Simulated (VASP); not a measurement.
# Hf (P6_3/mmc) in VASP: notebook

Aim: see how the results for Hf move with the level of theory and the settings. Levels: PBEsol, RPBE+U. Tasks: elastic constants, single point.

Program: VASP 6.6.1. These are calculated values, not measurements. Logs are shortened: lines on timing, memory, paths and dates and some standing lists are left out, and cuts for length are marked.

### Step 1. The cell of the first run

The structure is hexagonal, space group P6_3/mmc (No. 194). The conventional cell has a = 3.197 Å, b = 3.197 Å, c = 5.058 Å, α = 90.00°, β = 90.00°, γ = 120.00°. Within 4.1 Å of Hf (site symmetry -6m2) lie 12 Hf at 3.13 to 3.20 Å.

### Step 2. Elastic constants, PBEsol

INCAR

```
PREC = Accurate
ENCUT = 600
EDIFF = 1E-8
ISMEAR = -1
SIGMA = 0.05
LREAL = False
LASPH = True
NELM = 80
ALGO = Fast
ISIF = 3
LWAVE = False
LCHARG = False
GGA = PS
NBANDS = 17
IBRION = 6
NFREE = 2
POTIM = 0.015
NSW = 1
```

KPOINTS

```
Automatic mesh
0
Gamma
  7 7 4
```

POSCAR

```
Hf
1.0
    3.1967000000      0.0000000000      0.0000000000
   -1.5983500000      2.7684234083      0.0000000000
    0.0000000000      0.0000000000      5.0578000000
Hf
2
Direct
    0.6666666667      0.3333333333      0.7500000000
    0.3333333333      0.6666666667      0.2500000000
```

Potentials or basis: VASP PAW PBE potentials, release 64 (Hf_pv).

The run is started by

```bash
> cat potpaw_PBE.64/Hf_pv/POTCAR > POTCAR
> mpirun -np 1 vasp_std > vasp.out
```

OUTCAR:

```text
PREC = Accurate
   ENCUT = 600
   EDIFF = 1E-8
   ISMEAR = -1
   LREAL = False
   LASPH = True
   NELM = 80
   ISIF = 3
   GGA = PS
   IBRION = 6
   NFREE = 2
   POTIM = 0.015
   NSW = 1

 ion  position               nearest neighbor table
   1  0.667  0.333  0.750-   2 3.13   2 3.13   2 3.13   2 3.13   2 3.13   2 3.13
   2  0.333  0.667  0.250-   1 3.13   1 3.13   1 3.13   1 3.13   1 3.13   1 3.13

  LATTYP: Found a hexagonal cell.
 ALAT       =     3.1967000000
 C/A-ratio  =     1.5821941377

  Lattice vectors:

 A1 = (   3.1967000000,   0.0000000000,   0.0000000000)
 A2 = (  -1.5983500000,   2.7684234083,   0.0000000000)
 A3 = (   0.0000000000,   0.0000000000,   5.0578000000)

Analysis of symmetry for initial positions (statically):
=====================================================================
 Subroutine PRICEL returns:
 Original cell was already a primitive cell.

 Routine SETGRP: Setting up the symmetry group for a
 hexagonal supercell.

 Subroutine GETGRP returns: Found 24 space group operations
 (whereof 12 operations were pure point group operations)
 out of a pool of 24 trial point group operations.

The static configuration has the point symmetry D_3d.
 The point group associated with its full space group is D_6h.

Analysis of symmetry for dynamics (positions and initial velocities):
=====================================================================
 Subroutine PRICEL returns:
 Original cell was already a primitive cell.

 Routine SETGRP: Setting up the symmetry group for a
 hexagonal supercell.

 Subroutine GETGRP returns: Found 24 space group operations
 (whereof 12 operations were pure point group operations)
 out of a pool of 24 trial point group operations.

[... 815 lines left out ...]
      5     -25.5402      2.00000
      6     -25.5379      2.00000
[... 9 lines left out ...]
     16      10.1420      0.00000
     17      12.5571      0.00000

 [... further k-points ...]
[... 5 lines left out ...]
  --------------------------------------------------------------------------------------
  -------------------------------------------------------------------------------------
  Total       -1.1961875     -1.1961875     -0.8746553      0.0000000      0.0000000     -0.0000000
  in kB      -42.8167584    -42.8167584    -31.3077218      0.0000000      0.0000000     -0.0000000
  external PRESSURE =     -38.9804129 kB  Pullay stress =       0.0000000 kB
[... 17 lines left out ...]
  FREE ENERGIE OF THE ION-ELECTRON SYSTEM (eV)
  ---------------------------------------------------
  free  energy   TOTEN  =       -20.9889065952 eV

  energy  without entropy=      -20.9763212718  energy(sigma->0) =      -20.98261393

 INTERNAL STRAIN TENSORS FROM STRAINED CELLS
 ============================================

 INTERNAL STRAIN TENSOR FOR ION    1 for displacements in x,y,z  (eV/Angst):
          X           Y           Z          XY          YZ          ZX
  --------------------------------------------------------------------------------
  x     0.00000     0.00000    -0.00000     3.68875     0.00000    -0.00000
  y     3.68043    -3.65783    -0.00000    -0.00006     0.00003     0.00031
  z     0.00000     0.00000     0.00000     0.00000     0.00323     0.00000

 INTERNAL STRAIN TENSORS FROM DISPLACED ATOMS
 ============================================

 INTERNAL STRAIN TENSOR FOR ION    1 for displacements in x,y,z  (eV/Angst):
          X           Y           Z          XY          YZ          ZX
  --------------------------------------------------------------------------------
  x     0.00000     0.00000     0.00000     3.72271     0.00000     0.00000
  y     3.72271    -3.72271     0.00000     0.00000     0.00000     0.00000
  z     0.00000     0.00000    -0.00000     0.00000    -0.00000     0.00000

 INTERNAL STRAIN TENSOR FOR ION    2 for displacements in x,y,z  (eV/Angst):
          X           Y           Z          XY          YZ          ZX
  --------------------------------------------------------------------------------
  x     0.00000     0.00000     0.00000    -3.72271     0.00000     0.00000
  y    -3.72271     3.72271     0.00000     0.00000     0.00000     0.00000
  z    -0.00000    -0.00000     0.00000     0.00000     0.00000    -0.00000

 Eigenvectors and eigenvalues of the dynamical matrix
 ----------------------------------------------------

   1 f  =    2.781666 THz    17.477725 2PiTHz   92.786401 cm-1    11.504042 meV
             X         Y         Z           dx          dy          dz
      1.598350  0.922808  3.793350    -0.000000    0.000000    0.707107
     -0.000000  1.845616  1.264450     0.000000   -0.000000   -0.707107
[... 11 lines left out ...]
   4 f  =    0.000000 THz     0.000000 2PiTHz    0.000001 cm-1     0.000000 meV
             X         Y         Z           dx          dy          dz
      1.598350  0.922808  3.793350     0.583984   -0.397849    0.026061
     -0.000000  1.845616  1.264450     0.583984   -0.397849    0.026061

   5 f/i=    0.000000 THz     0.000000 2PiTHz    0.000000 cm-1     0.000000 meV
             X         Y         Z           dx          dy          dz
      1.598350  0.922808  3.793350     0.398633    0.581777   -0.051259
     -0.000000  1.845616  1.264450     0.398633    0.581777   -0.051259

   6 f/i=    0.000000 THz     0.000000 2PiTHz    0.000001 cm-1     0.000000 meV
             X         Y         Z           dx          dy          dz
      1.598350  0.922808  3.793350     0.007398    0.057025    0.704765
     -0.000000  1.845616  1.264450     0.007398    0.057025    0.704765

--------------------------------------------------------------------------------------------------------

 ELASTIC MODULI CONTR FROM IONIC RELAXATION (kBar)
 Direction    XX          YY          ZZ          XY          YZ          ZX
 --------------------------------------------------------------------------------
 XX        -373.2196    373.2196     -0.0000     -0.0000     -0.0000      0.0000
 YY         373.2196   -373.2196      0.0000      0.0000      0.0000     -0.0000
 ZZ          -0.0000      0.0000     -0.0000     -0.0000     -0.0000      0.0000
 XY          -0.0000      0.0000     -0.0000   -373.2196     -0.0000      0.0000
 YZ          -0.0000      0.0000     -0.0000     -0.0000     -0.0000      0.0000
 ZX           0.0000     -0.0000      0.0000      0.0000      0.0000     -0.0000
 --------------------------------------------------------------------------------

 TOTAL ELASTIC MODULI (kBar)
 Direction    XX          YY          ZZ          XY          YZ          ZX
 --------------------------------------------------------------------------------
 XX        1514.9937    985.9238    680.1476     -0.0000     -0.0000     -0.0000
 YY         985.9238   1514.9937    680.1476      0.0000     -0.0000      0.0000
 ZZ         680.1476    680.1476   1874.2506      0.0000     -0.0000      0.0000
 XY          -0.0000      0.0000      0.0000    264.5350     -0.0000      0.0000
 YZ          -0.0000      0.0000     -0.0000     -0.0000    528.6434      0.0000
 ZX           0.0000     -0.0000      0.0000      0.0000      0.0000    528.6433
 --------------------------------------------------------------------------------
```

OSZICAR:

```text
N       E                     dE             d eps       ncg     rms          rms(c)
DAV:   1     0.550063752064E+02    0.55006E+02   -0.12213E+04   816   0.124E+03
DAV:   2    -0.196660663398E+02   -0.74672E+02   -0.72830E+02  1080   0.272E+02
[... 259 lines left out ...]
RMM:   5    -0.209889086720E+02   -0.12189E-04   -0.27460E-04  1112   0.129E-01    0.613E-02
RMM:   6    -0.209889072197E+02    0.14523E-05   -0.52811E-05  1004   0.578E-02    0.505E-02
RMM:   7    -0.209889066242E+02    0.59548E-06   -0.11168E-05  1079   0.257E-02    0.510E-03
RMM:   8    -0.209889065144E+02    0.10977E-06   -0.23457E-06  1030   0.122E-02    0.844E-03
RMM:   9    -0.209889065594E+02   -0.44947E-07   -0.37767E-07  1126   0.498E-03    0.676E-03
RMM:  10    -0.209889066019E+02   -0.42564E-07   -0.88362E-08   963   0.238E-03    0.105E-03
RMM:  11    -0.209889065952E+02    0.67459E-08   -0.19904E-08   689   0.108E-03
  17 F= -.20988907E+02 E0= -.20982614E+02  d E =-.125853E-01
```

stdout:

```text
POSCAR found type information on POSCAR Hf
 POSCAR found :  1 types and       2 ions
 scaLAPACK will be used
 -----------------------------------------------------------------------------
|                                                                             |
|                                                                             |
|     You enforced a specific xc type in the INCAR file but a different       |
[... 36 lines left out ...]
 bond charge predicted
 Finite differences progress:
 bond charge predicted
 Finite differences progress:
 bond charge predicted
 Finite differences progress:
 bond charge predicted
 Finite differences progress:
 bond charge predicted
 Finite differences progress:
 bond charge predicted
 num prob RMM:   9    -0.209889065594E+02   -0.44947E-07   -0.37767E-07  1126   0.498E-03    0.676E-03
 Finite differences progress:
```

Run time: 8.2 min. Hardware: 1 thread of Intel Xeon Platinum 8488C (Sapphire Rapids), shared host; peak memory 0.26 GiB.

Results:

```yaml
Voigt_bulk_modulus: 103 GPa
Highest_phonon_frequency_at_Γ: 93 cm⁻¹
```

Phonon frequencies in cm⁻¹ (negative: imaginary):
```tsv
q point	frequencies
(0.000, 0.000, 0.000)	0 0 0 64 64 93
```

Elastic tensor in Voigt notation (GPa, in the Cartesian axes of the cell as first typed):
```
147  94  64   0   0   0
 94 147  64   0   0   0
 64  64 184   0   0   0
  0   0   0  53   0   0
  0   0   0   0  53   0
  0   0   0   0   0  26
```

Clamped-ion elastic tensor (GPa):
```
185  57  64   0   0   0
 57 185  64   0   0   0
 64  64 184   0   0   0
  0   0   0  53   0   0
  0   0   0   0  53   0
  0   0   0   0   0  64
```

Pressure term: the pressures along x, y and z are −4.3, −4.3 and −3.1 GPa, from OUTCAR's first "in kB" line. That line isn't among those quoted here. VASP's IBRION = 6 tables leave the pressure out of the nine constants of the upper-left block (C11, C12, …, C33). This is a convention, and it matters only for a stressed cell: the moduli and the test of stability need the slopes of stress against strain, which include it. So each of those nine had the mean of the pressures along its two axes added, and the others, such as C44, are unchanged. For a stress that isn't hydrostatic this is approximate, and the constants may still be off by about 1.1 GPa. That makes C11 147 GPa in place of 151, and the Voigt bulk modulus 103 GPa in place of 107. The table in the OUTCAR excerpt is as VASP printed it.

Caveat: the cell is under stress, which shifts elastic constants; the PAW data sets were made with another functional, which shifts forces and pressure a little; spin-orbit coupling is left out, which moves the levels of the heavy elements.

### Step 3. Single point, RPBE+U, non-collinear spin, zero start, spin-orbit coupling

INCAR

```
SYSTEM = Hf
PREC = Accurate
ENCUT = 520
EDIFF = 1E-6
ISMEAR = -1
SIGMA = 0.1
LREAL = .False.
LASPH = .True.
NELM = 150
ALGO = Normal
ISIF = 2
LWAVE = .False.
LCHARG = .False.
LNONCOLLINEAR = .True.
MAGMOM = 0 0 0 0 0 0
LORBIT = 11
LSORBIT = .True.
GGA_COMPAT = .False.
LORBMOM = .True.
LMAXMIX = 4
LDAU = .True.
LDAUTYPE = 2
LDAUL = 2
LDAUU = 6.2
LDAUJ = 0
LDAUPRINT = 1
GGA = RP
NBANDS = 32
```

KPOINTS

```
Automatic mesh
0
Gamma
  10 10 5
  0 0 0
```

POSCAR is that of step 2.

Potentials or basis: VASP PAW PBE potentials, release 64 (Hf_pv).

The run is started by

```bash
> cat potpaw_PBE.64/Hf_pv/POTCAR > POTCAR
> mpirun -np 1 vasp_ncl > vasp.out
```

Run time: 1.9 min. Hardware: 1 thread of Oxide Virtual Turin-like, shared host; peak memory 0.26 GiB.

Results (log left out):

```yaml
Free_energy: -12.8087 eV
Pressure: 24.2 GPa
Net_moment: 0.00 μB per cell
Valence_electrons_inside_the_program's_atomic_spheres: Hf 8.30
```

Stress tensor (GPa, compression positive):
```
24.26  0.00  0.00
 0.00 24.26  0.00
 0.00  0.00 24.09
```

Moments on the atoms (μB; x, y, z):
```
Hf  0.00 0.00 0.00
Hf  0.00 0.00 0.00
```

Caveat: the cell stands under pressure; the PAW data sets were made with another functional, which shifts forces and pressure a little; the U is typed as a test and isn't derived for this compound. The state reached can hang on the start; a lower one may exist.
